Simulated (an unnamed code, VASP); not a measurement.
# Li2Rh: VASP beside the unnamed code

The input INCAR:

```
PREC     = Accurate       # precision mode
ENCUT    = 600            # plane-wave cutoff, eV
EDIFF    = 1E-6           # SCF threshold, eV
ISMEAR   = 0              # smearing method
SIGMA    = 0.1            # smearing width, eV
LREAL    = F              # projectors in reciprocal space
LASPH    = T              # aspherical terms in the spheres
NELM     = 60             # most SCF steps
ALGO     = Fast           # electronic algorithm
ISIF     = 3              # what is computed and relaxed
LWAVE    = F              # write WAVECAR
LCHARG   = F              # write CHGCAR
GGA      = PE             # functional
IBRION   = 2              # ionic algorithm
NSW      = 90             # ionic steps
EDIFFG   = -0.04          # ionic threshold
```

Contents of KPOINTS:

```
Automatic mesh
0
Gamma
  6 6 4
```

File POSCAR:

```
Li2Rh
1.0
    3.0229682600      0.0000000000      0.0000000000
   -1.5114841300      2.6179673100      0.0000000000
    0.0000000000      0.0000000000      7.0585508800
Li Rh
2 1
Direct
    0.3333333300      0.6666666700      0.3273771700
    0.6666666700      0.3333333300      0.6726228300
    0.0000000000      0.0000000000      0.0000000000
```

Input for the unnamed code:

```yaml
crystal:
  lattice:
    - [3.02296826, 0.0, 0.0]
    - [-1.51148413, 2.61796731, 0.0]
    - [0.0, 0.0, 7.05855088]
  atoms:
    - { symbol: Li, position: [0.33333333, 0.66666667, 0.32737717] }
    - { symbol: Li, position: [0.66666667, 0.33333333, 0.67262283] }
    - { symbol: Rh, position: [0.0, 0.0, 0.0] }
basis:
  ecutwfc: 420
kpoints:
  mp_grid: { grid: [6, 6, 4] }
hamiltonian:
  xc: pbe
scf:
  occupations: { method: gaussian, width: 0.1 }
  lower_state_search: "off"
output:
  forces: true
  stress: true
  eigenvalues: true
relax:
  adjacent_minimum: "off"
  f_tol: 0.04
  max_steps: 70
  cell: { stress_tol: 0.4 }
```

Alike in both runs: task relaxation of cell and atoms; functional PBE; k mesh 6 × 6 × 4; occupations gaussian, width 0.1 eV; no spin polarisation.

```csv
,VASP,unnamed code
version,VASP 6.6.1,unnamed code
potentials or method,"VASP PAW PBE potentials, release 64 (Li_sv, Rh_pv)","scalar-relativistic, plane waves, PAW"
plane-wave cutoff (eV),600,420
valence electrons in the cell,21,23
```

|  | VASP | unnamed code | unnamed code less VASP |
| --- | --- | --- | --- |
| gap on the k mesh at the Fermi level, each at its own relaxed structure (eV) | none | none | - |
| relaxed volume (Å³/atom) | 14.63 | 14.78 | +0.146 |
| relaxed length of the cell vector where the two differ most in proportion (Å) | 2.719 | 2.728 | +0.0092 |

A gap of «none» marks a metal or a gap that the smearing closes. VASP's potentials hold 21 valence electrons a cell and the unnamed code's 23, so a difference there can come from the potentials and not from the codes.

The k mesh is coarse, so the values compare programs but aren't converged. Noted on VASP's run: the cutoff is under 1.25 times that of the potentials, so the pressure is a little rough; the volume moved by over 15 %.

How long it took:

|  | VASP | unnamed code |
| --- | --- | --- |
| wall time | not given | 6.4 s |
| run on | 1 core | 1 thread |
| processor | Intel Xeon Platinum 8488C (Sapphire Rapids) | Intel Xeon Platinum 8488C (Sapphire Rapids) |
| launch command | `mpirun -np 1 vasp_std > vasp.out` | `dft run input.yaml --threads 1 --pin off --max-ram 2048MiB --backend cpu --events-out ev --progress --plain --runs-dir out` |

Each run was timed once on a shared host, so it is rough. The unnamed code's time covers its whole relaxation, of 5 steps. The unnamed code was a development build. These times show the scale of the cost.
